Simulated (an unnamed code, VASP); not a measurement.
One calculation of Si, two programs

```
CELL_PARAMETERS angstrom
0.00000 5.43000 5.43000
5.43000 0.00000 5.43000
5.43000 5.43000 0.00000
ATOMIC_POSITIONS crystal
Si 0.99875 0.00046 0.00063
Si 0.12816 0.12178 0.12217
Si 0.00236 0.99341 0.50246
Si 0.12829 0.12203 0.62831
Si 0.00205 0.50201 0.99432
Si 0.12816 0.62814 0.12238
Si 0.00252 0.50241 0.50271
Si 0.12521 0.62497 0.62583
Si 0.50045 0.00043 0.00049
Si 0.62504 0.12505 0.12499
Si 0.50060 0.00054 0.49870
Si 0.62204 0.12192 0.62816
Si 0.50049 0.49876 0.00059
Si 0.62183 0.62816 0.12210
Si 0.49367 0.50223 0.50236
Si 0.62215 0.62822 0.62826
Si 0.87519 0.37497 0.37579
```

Alike in both runs: functional PBE; k mesh 2 × 2 × 2; occupations fermi-dirac, width 0.05 eV; no spin polarisation.

The unnamed code relaxed the structure, and its values are those at the end. VASP's run is a single point on that final structure, the one shown.

|  | VASP | unnamed code |
| --- | --- | --- |
| version | VASP 6.6.1 | unnamed code |
| potentials or method | VASP PAW PBE potentials, release 64 (Si) | scalar-relativistic, plane waves, PAW |
| plane-wave cutoff (eV) | 520 | 420 |
| valence electrons in the cell | 68 | 68 |

|  | VASP | unnamed code | unnamed code less VASP |
| --- | --- | --- | --- |
| rms of the force components (eV/Å) | 0.010 | 0.010 | 0.0000 |

With one functional, cell and mesh, what is left measures potentials, basis and numerics.

The k mesh is coarse, so the values compare programs but aren't converged.

How long it took:

- unnamed code: 15 s of wall time on 1 thread of an Arm Neoverse V2, started by `dft run input.yaml --threads 1 --pin off --max-ram 3072MiB --backend cpu --events-out ev --progress --plain --runs-dir out`.

Each run was timed once on a host shared with other jobs, which can slow it. The unnamed code's time covers its whole relaxation, of 4 steps. The unnamed code was a development build. These times show the scale of the cost.
